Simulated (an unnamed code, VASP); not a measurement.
# SnS2 in VASP and in the unnamed code

The input POSCAR:

```
SnS2
1.0
    3.5509321623      0.0000000000      0.0000000000
   -1.7754660812      3.0751974597      0.0000000000
    0.0000000000      0.0000000000      5.7829274312
Sn S
1 2
Direct
    0.0000000000      0.0000000000      0.0000000000
    0.3333333333      0.6666666667      0.2581193578
    0.6666666667      0.3333333333      0.7418806422
```

Contents of INCAR.step1:

```
SYSTEM = SnS2
PREC = Accurate
ENCUT = 550
ISMEAR = 0
SIGMA = 0.01
LREAL = .False.
LASPH = .True.
NELM = 200
MAGMOM = 0 0 0 0 0 0 0 0 0
LSORBIT = .True.
GGA_COMPAT = .False.
NBANDS = 39
GGA = PE
ALGO = Normal
EDIFF = 1E-5
LWAVE = .True.
LCHARG = .False.
```

File INCAR.step2:

```
SYSTEM = SnS2
PREC = Accurate
ENCUT = 550
EDIFF = 1E-6
ISMEAR = 0
SIGMA = 0.01
LREAL = .False.
LASPH = .True.
NELM = 200
ALGO = Normal
ISIF = 2
LWAVE = .False.
LCHARG = .False.
MAGMOM = 0 0 0 0 0 0 0 0 0
LORBIT = 11
LSORBIT = .True.
GGA_COMPAT = .False.
LORBMOM = .True.
METAGGA = R2SCAN
LMIXTAU = .True.
NBANDS = 39
ISTART = 1
```

KPOINTS

```
Automatic mesh
0
Gamma
  12 12 4
  0 0 0
```

Input for the unnamed code:

```yaml
crystal:
  lattice:
    - [3.5509321623, 0.0, 0.0]
    - [-1.7754660812, 3.0751974597, 0.0]
    - [0.0, 0.0, 5.7829274312]
  atoms:
    - { symbol: Sn, position: [0.0, 0.0, 0.0] }
    - { symbol: S, position: [0.3333333333, 0.6666666667, 0.2581193578] }
    - { symbol: S, position: [0.6666666667, 0.3333333333, 0.7418806422] }
kpoints:
  mp_grid: { grid: [12, 12, 4] }
  band_path:
    path:
      - [0.0, 0.0, 0.0]
      - [0.5, 0.0, 0.0]
      - [0.3333333333, 0.3333333333, 0.0]
      - [0.0, 0.0, 0.5]
      - [0.5, 0.0, 0.5]
      - [0.3333333333, 0.3333333333, 0.5]
      - [0.0, -0.5, 0.25]
      - [0.0, 0.145833, -0.148437]
      - [0.0, 0.453125, 0.338542]
    npoints: 1
hamiltonian:
  xc: r2scan
scf:
  occupations: { method: fixed }
  n_extra_bands: 8
magnetization:
  noncollinear: true
  spin_orbit: true
output:
  forces: true
  stress: true
  eigenvalues: true
  write_density: true
  write_potential: true
  elf: true
  volumetric_format: npy
```

Change from the starting cell: hydrostatic strain -3.0%.

Alike in both runs: task single point; functional r2SCAN; k mesh 12 × 12 × 4; non-collinear spin, spin-orbit coupling.

|  | VASP | unnamed code |
| --- | --- | --- |
| version | VASP 6.6.1 | unnamed code |
| potentials or method | VASP PAW PBE potentials, release 64 (Sn_d, S) | plane waves, PAW |
| plane-wave cutoff (eV) | 550 | 500 |
| occupations | gaussian, width 0.01 eV | fixed |
| valence electrons in the cell | 26 | 26 |

```tsv
	VASP	unnamed code	unnamed code less VASP
pressure (GPa)	6.2	6.2	+0.04
traceless stress, the component that is largest in VASP (GPa)	-2.93	-2.90	+0.023
rms of the force components (eV/Å)	0.022	0.022	+0.0001
```

VASP's potentials were made for PBE, not for r2SCAN. Atom by atom the forces differ by 0.000 eV/Å (rms over components).

Run times:

- unnamed code: 5.2 s of wall time on 1 NVIDIA H100 GPU, with 2 threads of an AMD EPYC 7R13 (Zen 3).

Each run was timed once on a host shared with other jobs, which can slow it. A time includes anything else that the run computed. The unnamed code was a development build.
